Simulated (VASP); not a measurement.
The system is Co3SbS4.

```
Co Sb S
1.0
     0.00000    5.33437    0.00000
     5.33437    0.00000    0.00000
     2.66719    2.66719   -5.32645
Co Sb S
3 1 4
Direct
  0.50000 0.50000 0.00000
  0.75000 0.25000 0.50000
  0.25000 0.75000 0.50000
  0.00000 0.00000 0.00000
  0.38700 0.38700 0.73600
  0.61300 0.12300 0.26400
  0.87700 0.87700 0.73600
  0.12300 0.61300 0.26400
```

```yaml
Program: VASP 6.6.1
Task: relaxation of cell and atoms
Functional: r2SCAN
Potentials_or_basis: VASP PAW PBE potentials, release 64 (Co, Sb, S)
Cutoff: 600 eV
k_mesh: 4 × 4 × 4
Occupations: methfessel-paxton, width 0.1363 eV
Spin: no spin polarisation
```

At the start: pressure -5.6 GPa; volume 18.95 Å³/atom.

Question: How do energy, volume and symmetry change on relaxing?

Answer: Over 20 steps the energy falls by 211.2 meV/atom and the volume is 17.38 Å³/atom (-8.3 %); space group I-42m (No. 121, to 0.05 Å).

Step by step:
| step | energy change (eV) | largest force (eV/Å) | pressure (GPa) | volume (Å³) |
| --- | --- | --- | --- | --- |
| 1 | 0.0000 | 2.5049 | -5.64 | 151.57 |
| 2 | -1.2027 | 1.5082 | 1.08 | 137.41 |
| 3 | -1.3346 | 0.9443 | 6.57 | 130.82 |
| 4 | -1.6660 | 0.0796 | 0.39 | 138.63 |
| 5 | -1.6661 | 0.0612 | 0.53 | 138.45 |
| 6 | -1.6734 | 0.0171 | -0.20 | 139.40 |
| 7 | -1.6741 | 0.0527 | -0.55 | 139.85 |
| 8 | -1.6796 | 0.0836 | -0.18 | 139.30 |
| 9 | -1.6818 | 0.1148 | 0.18 | 138.76 |
| 10 | -1.6854 | 0.0829 | 0.02 | 139.02 |
| 11 | -1.6881 | 0.0158 | -0.53 | 139.75 |
| 12 | -1.6885 | 0.0206 | -0.39 | 139.57 |
| 13 | -1.6886 | 0.0316 | 0.41 | 138.46 |
| 14 | -1.6894 | 0.0124 | 0.01 | 139.00 |
| 15 | -1.6894 | 0.0125 | -0.02 | 138.99 |
| 16 | -1.6892 | 0.0215 | 0.23 | 138.72 |
| 17 | -1.6894 | 0.0135 | 0.04 | 138.96 |
| 18 | -1.6894 | 0.0138 | 0.09 | 138.97 |
| 19 | -1.6893 | 0.0022 | -0.18 | 139.26 |
| 20 | -1.6894 | 0.0098 | -0.02 | 139.05 |

Final structure:
```
CELL_PARAMETERS angstrom
0.00000 5.27500 0.00000
5.27500 0.00000 0.00000
2.63750 2.63750 -4.99732
ATOMIC_POSITIONS crystal
Co 0.50000 0.50000 0.00000
Co 0.75000 0.25000 0.50000
Co 0.25000 0.75000 0.50000
Sb 0.00000 0.00000 0.00000
S 0.43516 0.43516 0.70876
S 0.56484 0.14392 0.29124
S 0.85608 0.85608 0.70876
S 0.14392 0.56484 0.29124
```

Caveat: the PAW data sets were made with another functional, which shifts forces and pressure a little; the run has no spin polarisation.

The r2SCAN cell relaxation behind this (8 atoms in its input) took 1.8 h on one MPI rank of Intel Xeon Platinum 8375C (Ice Lake). The command was `mpirun -np 1 vasp_std > vasp.out`. The host was shared with other jobs, which can slow a run.
